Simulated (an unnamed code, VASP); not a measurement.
One calculation of ZnSe, two programs

Contents of INCAR:

```
SYSTEM = ZnSe
ALGO     = Normal         ! electronic algorithm
EDIFF    = 1E-6           ! SCF threshold, eV
ENCUT    = 520            ! plane-wave cutoff, eV
ISIF     = 2              ! what is computed and relaxed
ISMEAR   = 0              ! smearing method
LASPH    = .TRUE.         ! aspherical terms in the spheres
LCHARG   = .FALSE.        ! write CHGCAR
LREAL    = .FALSE.        ! projectors in reciprocal space
LWAVE    = .FALSE.        ! write WAVECAR
NBANDS   = 26             ! bands
NELM     = 100            ! most SCF steps
PREC     = Accurate       ! precision mode
SIGMA    = 0.05           ! smearing width, eV
```

KPOINTS

```
k-points
0
G
  8 8 6
  0 0 0
```

Contents of POSCAR:

```
ZnSe
1.0
    3.9824792206      0.0000000000      0.0000000000
    0.0000000000      3.9824792206      0.0000000000
    0.0000000000      0.0000000000      4.9408000000
Zn Se
2 2
Direct
    0.0000000000      0.0000000000      0.0000000000
    0.5000000000      0.5000000000      0.0000000000
    0.0000000000      0.5000000000      0.2797006019
    0.5000000000      0.0000000000      0.7202993981
```

Input for the unnamed code:

```yaml
crystal:
  lattice:
    - [3.9824792206, 0.0, 0.0]
    - [0.0, 3.9824792206, 0.0]
    - [0.0, 0.0, 4.9408]
  atoms:
    - { symbol: Zn, position: [0.0, 0.0, 0.0] }
    - { symbol: Zn, position: [0.5, 0.5, 0.0] }
    - { symbol: Se, position: [0.0, 0.5, 0.2797006019] }
    - { symbol: Se, position: [0.5, 0.0, 0.7202993981] }
basis:
  ecutwfc: 520.0
kpoints:
  mp_grid: { grid: [8, 8, 6] }
hamiltonian:
  xc: lda
  pseudopotentials: { kind: paw, paw: { folder: soft_1 } }
scf:
  occupations: { method: gaussian, width: 0.05 }
output:
  forces: true
  stress: true
  eigenvalues: true
```

Alike in both runs: task single point; functional LDA; k mesh 8 × 8 × 6; occupations gaussian, width 0.05 eV; no spin polarisation.

```csv
,VASP,unnamed code
version,VASP 6.6.1,unnamed code
potentials or method,"VASP PAW LDA potentials, release 64 (Zn, Se), cutoff 520 eV","scalar-relativistic, plane waves, PAW"
valence electrons in the cell,36,56
```

VASP gave:

- gap on the k mesh at the Fermi level (eV): 1.24
- least direct gap on the mesh (eV): 1.24
- pressure (GPa): 5.4
- traceless stress, the component that is largest in VASP (GPa): 0.82
- rms of the force components (eV/Å): 0.381

Problem. Estimate the unnamed code's values.

Solution. gap on the k mesh at the Fermi level (eV): 1.24; least direct gap on the mesh (eV): 1.24; pressure (GPa): 4.9; traceless stress, the component that is largest in VASP (GPa): 0.88; rms of the force components (eV/Å): 0.350.

LDA's correlation is that of Perdew and Zunger in VASP and of Perdew and Wang (1992) in the unnamed code. Atom by atom the forces differ by 0.032 eV/Å (rms over components). VASP's potentials hold 36 valence electrons a cell and the unnamed code's 56, so a difference there can come from the potentials and not from the codes.

How long it took:

|  | unnamed code | VASP |
| --- | --- | --- |
| wall time | 27 s | not given |
| run on | 1 thread | 1 core |
| processor | Arm Neoverse N1 | Intel Xeon Platinum 8488C (Sapphire Rapids) |
| launch command | `dft run input.yaml --threads 1 --pin off --max-ram 2048MiB --backend cpu --events-out ev --progress --plain --runs-dir out` | `mpirun -np 1 vasp_std > vasp.out` |

Each time is that of a single run on a shared host, so it is rough. A run may also have computed things that aren't shown. The unnamed code was a development build.
